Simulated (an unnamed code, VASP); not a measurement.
KBr: VASP and the unnamed code over several settings

```
Br K
1.0
     0.00000    3.30000    3.30000
     3.30000    0.00000    3.30000
     3.30000    3.30000    0.00000
Br K
1 1
Direct
  0.50000 0.50000 0.50000
  0.00000 0.00000 0.00000
```

Single points on this cell with VASP 6.6.1 and the unnamed code. Each row is one pair of runs. Alike in all rows: smearing: fermi-dirac, width 0.05 eV; VASP's potentials, cutoff: VASP PAW PBE potentials, release 64 (Br, K_sv), 520 eV; the unnamed code's potentials, cutoff: unnamed-code PAW, 420 eV.

| level | spin | k mesh | pressure (GPa), VASP | pressure (GPa), the unnamed code |
| --- | --- | --- | --- | --- |
| PBE-based global hybrid | off | 4 × 4 × 4 | 0.6 | 0.6 |
| PBE0 | non-collinear, zero start, SOC | 3 × 3 × 3 | 0.4 | 0.5 |
| PBE-based screened hybrid | off | 4 × 4 × 4 | 0.3 | 0.3 |

Pressure (GPa): the two programs differ by at most 0.07.

The k mesh is coarse in some rows, so the values compare programs but aren't converged. Noted on the unnamed code's runs: odd divisions of the mesh miss points on the zone boundary, where band edges often lie, so the gap on the mesh can be too wide.

The unnamed code was a development build.
